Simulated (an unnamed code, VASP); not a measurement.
## Two plane-wave programs on MoSe

File POSCAR:

```
MoSe
1.0
    3.5002295900      0.0000000000      0.0000000000
    0.0000000000      3.5002295900      0.0000000000
    0.0000000000      0.0000000000      3.5002295900
Mo Se
1 1
Direct
    0.0000000000      0.0000000000      0.0000000000
    0.5000000000      0.5000000000      0.5000000000
```

Contents of INCAR.step1:

```
SYSTEM = MoSe
  PREC = Accurate
  ENCUT = 600
  EDIFF = 1E-5
  ISMEAR = -1
  SIGMA = 0.05
  LREAL = .FALSE.
  LASPH = .TRUE.
  NELM = 80
  ALGO = Normal
  LWAVE = .TRUE.
  LCHARG = .FALSE.
  GGA = PE
  NBANDS = 17
```

File INCAR.step2:

```
SYSTEM = MoSe
  PREC = Accurate
  ENCUT = 600
  EDIFF = 1E-6
  ISMEAR = -1
  SIGMA = 0.05
  LREAL = .FALSE.
  LASPH = .TRUE.
  NELM = 80
  ALGO = Normal
  ISIF = 3
  LWAVE = .FALSE.
  LCHARG = .FALSE.
  GGA = PE
  LHFCALC = .TRUE.
  AEXX = 0.25
  PRECFOCK = Normal
  IBRION = 2
  NSW = 60
  EDIFFG = -0.01
  ISTART = 1
```

Contents of KPOINTS:

```
regular mesh
0
G
  4 4 4
  0 0 0
```

The input input:

```
crystal:
  lattice:
    - [3.50022959, 0.0, 0.0]
    - [0.0, 3.50022959, 0.0]
    - [0.0, 0.0, 3.50022959]
  atoms:
    - { symbol: Mo, position: [0.0, 0.0, 0.0] }
    - { symbol: Se, position: [0.5, 0.5, 0.5] }
hamiltonian:
  xc: pbe0
  pseudopotentials: { kind: paw }
kpoints:
  mp_grid: { grid: [4, 4, 4] }
scf:
  occupations: { method: fermi_dirac, width: 0.05 }
output:
  forces: true
  stress: true
  eigenvalues: true
relax:
  f_tol: 0.01
  max_steps: 40
  cell: { stress_tol: 0.05 }
```

Alike in both runs: task relaxation of cell and atoms; functional PBE0; k mesh 4 × 4 × 4; occupations fermi-dirac, width 0.05 eV; no spin polarisation.

|  | VASP | unnamed code |
| --- | --- | --- |
| version | VASP 6.6.1 | unnamed code |
| potentials or method | VASP PAW PBE potentials, release 64 (Mo_sv, Se) | unnamed-code PAW |
| plane-wave cutoff (eV) | 600 | 420 |
| valence electrons in the cell | 20 | 30 |

|  | VASP | unnamed code | unnamed code less VASP |
| --- | --- | --- | --- |
| gap on the k mesh at the Fermi level, each at its own relaxed structure (eV) | none | none | - |
| relaxed volume (Å³/atom) | 14.91 | 14.87 | -0.034 |
| relaxed cell length with the largest relative difference (Å) | 3.101 | 3.098 | -0.0024 |

A gap of «none» marks a metal or a gap that the smearing closes. VASP's potentials hold 20 valence electrons a cell and the unnamed code's 30, so a difference there can come from the potentials and not from the codes.

The k mesh is coarse, so the values compare programs but aren't converged. Noted on VASP's run: the volume moved by over 15 %. Noted on the unnamed code's run: the volume moved by over 15 %; the plane-wave basis is chosen anew once the cell has moved, so the energies of steps on either side of that aren't comparable.

How long it took:

|  | VASP | unnamed code |
| --- | --- | --- |
| wall time | not given | 149 s |
| run on | 1 core | 2 threads |
| processor | Intel Xeon Platinum 8559C (Emerald Rapids) | AMD EPYC 7R13 (Zen 3) |
| GPUs | none | 1 NVIDIA H100 GPU |
| launch command | `mpirun -np 1 vasp_std > vasp.out` | not recorded |

Each run was timed once on a shared host, so it is rough. The unnamed code's time covers its whole relaxation, of 7 steps. The unnamed code was a development build. These times show the scale of the cost.
